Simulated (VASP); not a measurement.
# Pb (P6/mmm) in VASP: further runs

The runs below take Pb through relaxation of cell and atoms, single point, with r2SCAN.

Everything below comes from runs of VASP 6.6.1. Logs are shortened: lines on timing, memory, paths and dates and some standing lists are left out, and cuts for length are marked.

## (1) The cell of the first run

The structure is hexagonal, space group P6/mmm (No. 191). Conventional cell: a = 5.886 Å, b = 5.886 Å, c = 3.608 Å, α = 90.00°, β = 90.00°, γ = 120.00°. Pb (site symmetry 6/mmm) has 14 Pb at 3.61 to 3.85 Å within 4.7 Å. Pb (site symmetry -6m2) has 11 Pb at 3.40 to 3.85 Å within 4.5 Å.

This isn't the form of Pb at room conditions, which is fcc.

## (2) Relaxation of cell and atoms, r2SCAN

The input, POSCAR:

```
Pb
1.0
    5.8856341892      0.0000000000      0.0000000000
   -2.9428170946      5.0971087252      0.0000000000
    0.0000000000      0.0000000000      3.6081496551
Pb
3
Direct
    0.0000000000      0.0000000000      0.0000000000
    0.3333333333      0.6666666667      0.5000000000
    0.6666666667      0.3333333333      0.5000000000
```

The input, INCAR.step1:

```
PREC = Accurate
ENCUT = 600
ISMEAR = 0
SIGMA = 0.1
LREAL = F
LASPH = T
NELM = 60
GGA = PE
ALGO = Normal
EDIFF = 1E-4
LWAVE = T
LCHARG = F
```

The input, INCAR.step2:

```
PREC = Accurate
ENCUT = 600
EDIFF = 1E-6
ISMEAR = 0
SIGMA = 0.1
LREAL = F
LASPH = T
NELM = 60
ALGO = Normal
ISIF = 3
LWAVE = F
LCHARG = F
METAGGA = R2SCAN
LMIXTAU = T
IBRION = 2
NSW = 90
EDIFFG = -0.04
ISTART = 1
```

The input, KPOINTS:

```
regular mesh
0
Gamma
  3 3 6
```

Potentials or basis: VASP PAW PBE potentials, release 64 (Pb_d).

Command:

```sh
> cat potpaw_PBE.64/Pb_d/POTCAR > POTCAR
> cp INCAR.step1 INCAR
> mpirun -np 1 vasp_std > vasp.out
> cp INCAR.step2 INCAR
> mpirun -np 1 vasp_std > vasp.out
```

OUTCAR:

```text
PREC = Accurate
   ENCUT = 600
   EDIFF = 1E-6
   ISMEAR = 0
   LREAL = F
   LASPH = T
   NELM = 60
   ISIF = 3
   METAGGA = R2SCAN
   IBRION = 2
   NSW = 90
   EDIFFG = -0.04
   ISTART = 1

 ion  position               nearest neighbor table
   1  0.000  0.000  0.000-   2 3.85   3 3.85   2 3.85   3 3.85   2 3.85   2 3.85   3 3.85   3 3.85
                             3 3.85   3 3.85   2 3.85   2 3.85
   2  0.333  0.667  0.500-   3 3.40   3 3.40   3 3.40   1 3.85   1 3.85   1 3.85   1 3.85   1 3.85
                             1 3.85
   3  0.667  0.333  0.500-   2 3.40   2 3.40   2 3.40   1 3.85   1 3.85   1 3.85   1 3.85   1 3.85
                             1 3.85

  LATTYP: Found a hexagonal cell.
 ALAT       =     5.8856341892
 C/A-ratio  =     0.6130434783

  Lattice vectors:

 A1 = (   5.8856341892,   0.0000000000,   0.0000000000)
 A2 = (  -2.9428170946,   5.0971087252,   0.0000000000)
 A3 = (   0.0000000000,   0.0000000000,   3.6081496551)

Analysis of symmetry for initial positions (statically):
=====================================================================
 Subroutine PRICEL returns:
 Original cell was already a primitive cell.

 Routine SETGRP: Setting up the symmetry group for a
 hexagonal supercell.

 Subroutine GETGRP returns: Found 24 space group operations
 (whereof 24 operations were pure point group operations)
 out of a pool of 24 trial point group operations.

The static configuration has the point symmetry D_6h.

Analysis of symmetry for dynamics (positions and initial velocities):
=====================================================================
 Subroutine PRICEL returns:
 Original cell was already a primitive cell.

 Routine SETGRP: Setting up the symmetry group for a
 hexagonal supercell.

 Subroutine GETGRP returns: Found 24 space group operations
 (whereof 24 operations were pure point group operations)
 out of a pool of 24 trial point group operations.

The dynamic configuration has the point symmetry D_6h.

 Subroutine INISYM returns: Found 24 space group operations
 (whereof 24 operations are pure point group operations),
 and found     1 'primitive' translations

----------------------------------------------------------------------------------------

                                     Primitive cell

  volume of cell :     108.2435

  direct lattice vectors                    reciprocal lattice vectors
     5.885634189  0.000000000  0.000000000     0.169905225  0.098094827  0.000000000
    -2.942817095  5.097108725  0.000000000     0.000000000  0.196189655  0.000000000
     0.000000000  0.000000000  3.608149655     0.000000000  0.000000000  0.277150367

  length of vectors
     5.885634189  5.885634189  3.608149655     0.196189655  0.196189655  0.277150367

  position of ions in fractional coordinates (direct lattice)
     0.000000000  0.000000000  0.000000000
     0.333333333  0.666666667  0.500000000
     0.666666667  0.333333333  0.500000000

  ion indices of the primitive-cell ions
   primitive index   ion index
                 1           1
                 2           2
                 3           3

----------------------------------------------------------------------------------------

 KPOINTS: regular mesh

Automatic generation of k-mesh.
 Grid dimensions read from file:
 generate k-points for:    3    3    6

 Generating k-lattice:

  Cartesian coordinates                     Fractional coordinates (reciprocal lattice)
     0.056635075  0.032698276  0.000000000     0.333333333 -0.000000000  0.000000000
     0.000000000  0.065396552  0.000000000     0.000000000  0.333333333  0.000000000
     0.000000000  0.000000000  0.046191728     0.000000000  0.000000000  0.166666667

  Length of vectors
     0.065396552  0.065396552  0.046191728

  Shift w.r.t. Gamma in fractional coordinates (k-lattice)
     0.000000000  0.000000000  0.000000000

 Subroutine IBZKPT returns following result:
 ===========================================

 Found     12 irreducible k-points:

 Following reciprocal coordinates:
            Coordinates               Weight
  0.000000  0.000000  0.000000      1.000000
  0.333333 -0.000000  0.000000      6.000000
  0.333333  0.333333  0.000000      2.000000
  0.000000  0.000000  0.166667      2.000000
  0.333333 -0.000000  0.166667     12.000000
  0.333333  0.333333  0.166667      4.000000
  0.000000  0.000000  0.333333      2.000000
  0.333333 -0.000000  0.333333     12.000000
  0.333333  0.333333  0.333333      4.000000
  0.000000  0.000000  0.500000      1.000000
  0.333333 -0.000000  0.500000      6.000000
  0.333333  0.333333  0.500000      2.000000
   k-points           NKPTS =     12   k-points in BZ     NKDIM =     12   number of bands    NBANDS=     25
   number of dos      NEDOS =    301   number of ions     NIONS =      3
   total plane-waves  NPLWV =  69120
   dimension x,y,z NGX =    48 NGY =   48 NGZ =   30
   dimension x,y,z NGXF=    96 NGYF=   96 NGZF=   60
   ions per type =               3
   NGX,Y,Z   is equivalent  to a cutoff of  13.56, 13.56, 13.82 a.u.
   NGXF,Y,Z  is equivalent  to a cutoff of  27.12, 27.12, 27.65 a.u.
 SYSTEM =  unknown system
   PREC   = accura    normal or accurate (medium, high low for compatibility)
   ISTART =      1    job   : 0-new  1-cont  2-samecut
   ICHARG =      0    charge: 1-file 2-atom 10-const
   ISPIN  =      1    spin polarized calculation?
   LNONCOLLINEAR =      F non collinear calculations
   LSORBIT =      F    spin-orbit coupling
   LASPH  =      T    aspherical Exc in radial PAW
   ENCUT  =  600.0 eV  44.10 Ry    6.64 a.u.  11.76 11.76  7.21*2*pi/ulx,y,z
   NELM   =     60;   NELMIN=  2; NELMDL=  0     # of ELM steps
   EDIFF  = 0.1E-05   stopping-criterion for ELM
   LREAL  =      F    real-space projection
   EDIFFG = -.4E-01   stopping-criterion for IOM
   NSW    =     90    number of steps for IOM
   IBRION =      2    ionic relax: 0-MD 1-quasi-New 2-CG
   NFREE  =      1    steps in history (QN), initial steepest desc. (CG)
   ISIF   =      3    stress and relaxation
   ISYM   =      2    0-nonsym 1-usesym 2-fastsym
   POTIM  = 0.5000    time-step for ionic-motion
   TEBEG  =    0.0;   TEEND  =   0.0 temperature during run
   PSTRESS=    0.0 pullay stress
   NELECT =      42.0000    total number of electrons
   NUPDOWN=      -1.0000    fix difference up-down
   EMIN   =  10.00;   EMAX   =-10.00  energy-range for DOS
   EFERMI =   0.00;   METHOD = LEGACY
   ISMEAR =     0;   SIGMA  =   0.10  broadening in eV -4-tet -1-fermi 0-gaus
   EFERMI_NEDOS =   21; number of points for ismear=-14 and -15
   IALGO  =     38    algorithm
   IMIX   =      4    mixing-type and parameters
     AMIX     =   0.40;   BMIX     =  1.00
     AMIX_MAG =   1.60;   BMIX_MAG =  1.00
  volume/ion in A,a.u.               =      36.08       243.49
  Fermi-wavevector in a.u.,A,eV,Ry     =   1.194054  2.256435 19.398715  1.425765
  Thomas-Fermi vector in A             =   2.330054
   LORBIT       =      0    0 simple, 1 ext, 2 COOP (PROOUT), +10 PAW based schemes
   METAGGA = R2SCAN    functional components
   LHFCALC =     F    Hartree Fock is set to
   AEXX    =    0.0000 exact exchange contribution
   IVDW    =     0    specifies the selected vdW correction
   LEPSILON=     F    determine dielectric tensor
   LRPA    =     F    only Hartree local field effects (RPA)
 conjugate gradient relaxation of ions
 non-spin polarized calculation
 Gauss-broadening in eV      SIGMA  =   0.10
  energy-cutoff  :      600.00
  volume of cell :      108.24
 maximum number of plane-waves:      3686
 NGX is ok and might be reduce to    48

--------------------------------------- Ionic step        1  -------------------------------------------

 number of electron      41.9999998 magnetization

 Free energy of the ion-electron system (eV)
  ---------------------------------------------------
  ext. energy  EPLUGINS =         0.00000000
  ---------------------------------------------------
  free energy    TOTEN  =      -168.68396452 eV

  energy without entropy =     -168.67397312  energy(sigma->0) =     -168.67896882

------------------------ aborting loop because EDIFF is reached ----------------------------------------

  FORCE on cell =-STRESS in cart. coord.  units (eV):
  Direction    XX          YY          ZZ          XY          YZ          ZX
  --------------------------------------------------------------------------------------
  -------------------------------------------------------------------------------------
  Total       -2.7200431     -2.7200431     -3.6811747      0.0000000      0.0000000      0.0000000
  in kB      -40.2610100    -40.2610100    -54.4873022      0.0000000      0.0000000      0.0000000
  external PRESSURE =     -45.0031074 kB  Pullay stress =       0.0000000 kB

 VOLUME and BASIS-vectors are now :
 -----------------------------------------------------------------------------
  energy-cutoff  :      600.00
  volume of cell :      108.24
      direct lattice vectors                 reciprocal lattice vectors
     5.885634189  0.000000000  0.000000000     0.169905225  0.098094827  0.000000000
    -2.942817095  5.097108725  0.000000000     0.000000000  0.196189655  0.000000000
     0.000000000  0.000000000  3.608149655     0.000000000  0.000000000  0.277150367
[... 75 lines left out ...]
 POSITION                                       TOTAL-FORCE (eV/Angst)
 -----------------------------------------------------------------------------------
      0.00000      0.00000      0.00000         0.000000      0.000000      0.000000
     -0.00000      3.25626      1.70218         0.000000      0.000000     -0.000000
      2.82000      1.62813      1.70218        -0.000000     -0.000000      0.000000
 -----------------------------------------------------------------------------------
    total drift:                               -0.000000      0.000000     -0.000000

  FREE ENERGIE OF THE ION-ELECTRON SYSTEM (eV)
  ---------------------------------------------------
  free  energy   TOTEN  =      -168.9215989428 eV

  energy  without entropy=     -168.9115925739  energy(sigma->0) =     -168.91659576

--------------------------------------- Ionic step        4  -------------------------------------------

 number of electron      41.9999997 magnetization

 Free energy of the ion-electron system (eV)
  ---------------------------------------------------
  ext. energy  EPLUGINS =         0.00000000
  ---------------------------------------------------
  free energy    TOTEN  =      -168.92761662 eV

  energy without entropy =     -168.91762987  energy(sigma->0) =     -168.92262324

 E-fermi :   7.1289     XC(G=0): -10.7456

 val. band max:        6.5413155524   @ k =   0.0000   0.0000   0.5000
 cond. band min:       7.1766354712   @ k =   0.3333  -0.0000   0.3333
 fundamental gap:      0.6353199188
 Fermi energy:         7.1289418411

 k-point     1 :       0.0000    0.0000    0.0000
  band No.  band energies     occupation
      1     -11.0735      2.00000
      2     -10.9470      2.00000
      3     -10.8493      2.00000
      4     -10.8493      2.00000
      5     -10.7945      2.00000
      6     -10.7872      2.00000
[... 17 lines left out ...]
     24      14.4178      0.00000
     25      14.5108      0.00000
[... 328 lines left out ...]
 POSITION                                       TOTAL-FORCE (eV/Angst)
 -----------------------------------------------------------------------------------
      0.00000      0.00000      0.00000         0.000000      0.000000      0.000000
     -0.00000      3.27331      1.68434         0.000000      0.000000     -0.000000
      2.83477      1.63665      1.68434        -0.000000     -0.000000      0.000000
 -----------------------------------------------------------------------------------
    total drift:                               -0.000000      0.000000     -0.000000

  FREE ENERGIE OF THE ION-ELECTRON SYSTEM (eV)
  ---------------------------------------------------
  free  energy   TOTEN  =      -168.9276166216 eV

  energy  without entropy=     -168.9176298658  energy(sigma->0) =     -168.92262324

 reached required accuracy - stopping structural energy minimisation
```

Run time: 9.2 min. Hardware: 1 thread of Intel Xeon Platinum 8259CL at 2.50GHz (Skylake/Cascade Lake), shared host; peak memory 0.28 GiB.

What came out:

| Property | Result |
| --- | --- |
| Free energy | -168.9276 eV |
| Relaxed volume | 31.26 Å³/atom |
| Relaxed cell | a = 5.670 Å, b = 5.670 Å, c = 3.369 Å, α = 90.00°, β = 90.00°, γ = 120.00° |
| Space group after relaxing (to 0.1 Å) | P6/mmm (No. 191) |
| Energy gained by relaxing | 81.2 meV/atom |
| Ionic steps | 4 |
| Pressure after relaxing | 0.1 GPa |
| Band gap on the k mesh | zero (bands 21 and 22 overlap by 3.35 eV) |

Stress tensor (GPa, compression positive):
```
 0.18  0.00  0.00
 0.00  0.18  0.00
 0.00  0.00 -0.11
```

The path:
```csv
step,energy change (eV),largest force (eV/Å),pressure (GPa),volume (Å³)
1,0.0000,0.0000,-4.50,108.24
2,-0.2370,0.0000,0.45,93.12
3,-0.2376,0.0000,0.13,93.78
4,-0.2437,0.0000,0.08,93.77
```

Final structure:
```yaml
crystal:
  lattice:
    - [5.66953, 0.00000, 0.00000]
    - [-2.83477, 4.90996, 0.00000]
    - [0.00000, 0.00000, 3.36868]
  atoms:
    - { symbol: Pb, position: [0.00000, 0.00000, 0.00000] }
    - { symbol: Pb, position: [0.33333, 0.66667, 0.50000] }
    - { symbol: Pb, position: [0.66667, 0.33333, 0.50000] }
```

Caveat: the k points lie up to 0.43 Å⁻¹ apart in the final cell, too coarse for converged energies and pressures of a metal; the PAW data sets were made with another functional, which shifts forces and pressure a little; spin-orbit coupling is left out, which moves the levels of the heavy elements.

(Continued in part 2 of 2.)

The gap in the log of VASP goes by the Fermi energy; the results here count the filled bands.